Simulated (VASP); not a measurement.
# Ge: single point with LDA

The system is Ge.

```
Ge
1.0
     0.00000    2.81478    2.81478
     2.81478    0.00000    2.81478
     2.81478    2.81478    0.00000
Ge
2
Cartesian
  2.8148 2.8148 2.8148
  4.2222 4.2222 4.2222
```

- Program: VASP 6.6.1
- Task: single point
- Functional: LDA
- Potentials or basis: VASP PAW LDA potentials, release 64 (Ge_d)
- Cutoff: 500 eV
- k mesh: 10 × 10 × 10
- Occupations: methfessel-paxton, width 0.1 eV
- Spin: no spin polarisation
- Dipole correction: no
- Further INCAR settings: ALGO = Normal; EDIFF = 1e-06; NBANDS = 21

The pressure is -0.1 GPa. The band gap on the k mesh is zero (filled and empty bands touch).

Levels at points of the mesh, in eV from the Fermi level:
```
           k point  band 12  band 13  band 14  band 15  band 16  band 17
(0.00, 0.00, 0.00)    -0.04    -0.03    -0.03    -0.03     2.50     2.50
(0.50, 0.00, 0.00)    -7.74    -1.46    -1.46     0.08     3.69     3.69
(0.50, 0.50, 0.00)    -9.01    -3.16    -3.16     0.61     0.61     9.50
```

It took 42 s on 1 thread of Intel Xeon 8481C (shared host), peak memory 0.16 GiB.

Caveat: semilocal functionals underestimate gaps, and a narrow one can read as zero.
